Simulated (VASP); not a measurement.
Write the native input for VASP 6.6.1 that does the following.

| Quantity | Value |
| --- | --- |
| Task | single point |
| Functional | LDA |
| Potentials or basis | VASP PAW LDA potentials, release 64 (C) |
| Cutoff | 600 eV |
| k mesh | 3 × 3 × 1 |
| Occupations | gaussian, width 0.1 eV |
| Spin | no spin polarisation |
| Dipole correction | no |
| Further INCAR settings | ALGO = Normal; EDIFF = 1e-06; NBANDS = 16 |

The structure of C lies in POSCAR:

```
C
1.0
    1.2280479700     -2.1270618200      0.0000000000
    1.2280479700      2.1270618200      0.0000000000
    0.0000000000      0.0000000000      7.1732677600
C
4
Direct
    0.0833794600      0.9166205400      0.7531376000
    0.5833794600      0.4166205400      0.2468624000
    0.9166205400      0.0833794600      0.2468624000
    0.4166205400      0.5833794600      0.7531376000
```

One way to write it, as run:

INCAR

```
ALGO = Normal
EDIFF = 1E-6
ENCUT = 600
GGA = CA
GGA_COMPAT = False
ISIF = 2
ISMEAR = 0
LASPH = True
LCHARG = True
LELF = True
LREAL = False
LVHAR = True
LWAVE = False
NBANDS = 16
NELM = 120
PREC = Accurate
SIGMA = 0.1
```

KPOINTS

```
k-points
0
Gamma
  3 3 1
```

Potentials or basis: VASP PAW LDA potentials, release 64 (C).

Command:

```sh
$ cat potpaw_LDA.64/C/POTCAR > POTCAR
$ mpirun -np 1 vasp_std > vasp.out
```

It gave:

The pressure is -1.9 GPa. The largest force is 0.094 eV/Å.

Caveat: the k points lie up to 0.98 Å⁻¹ apart, too coarse for converged energies, forces and pressures.

It took 4 s on 1 thread of Intel(R) Xeon(R) Platinum 8488C (Sapphire Rapids), with other jobs on the host, peak memory 0.13 GiB.
